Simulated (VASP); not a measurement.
A run of VASP 6.6.1 is set up as follows.

File INCAR:

```
PREC = Accurate
ENCUT = 410
EDIFF = 1E-6
ISMEAR = 0
SIGMA = 0.1
LREAL = F
LASPH = T
NELM = 120
ALGO = Normal
ISIF = 2
LWAVE = F
LCHARG = F
LDIPOL = T
IDIPOL = 3
DIPOL = 0.5 0.5 0.374
GGA = PE
IVDW = 12
NBANDS = 26
GGA_COMPAT = F
NELMDL = -8
```

Contents of KPOINTS:

```
Automatic mesh
0
Gamma
  9 9 1
```

POSCAR

```
SiGe
1.0
    3.9206517267      0.0000000000      0.0000000000
   -1.9603258633      3.3953839947      0.0000000000
    0.0000000000      0.0000000000     18.6760188438
Si Ge
2 2
Direct
    0.3333333333      0.6666666667      0.2724354406
    0.3333333333      1.6666666667      0.5073896596
    0.6666666667      0.3333333333      0.2409507100
    0.6666666667      1.3333333333      0.4759049290
```

Potentials or basis: VASP PAW PBE potentials, release 64 (Si, Ge_d).

Command:

```bash
$ cat potpaw_PBE.64/Si/POTCAR potpaw_PBE.64/Ge_d/POTCAR > POTCAR
$ mpirun -np 1 vasp_std > vasp.out
```

(1) Estimate the band gap on the k mesh.

(2) What does it give for the largest force?

(3) Estimate the dispersion energy per atom.

Results:

(1) 0.54 eV (least direct gap 0.61 eV).

(2) 0.084 eV/Å.

(3) -0.225 eV.

Caveat: the cell differs from its parent crystal (layers slid over each other).

The PBE+D3(BJ) single point behind this (4 atoms in its input) needed 54 s of wall time on one MPI rank of Intel Xeon 6975P-C (Granite Rapids). The host was shared with other jobs, which can slow a run.
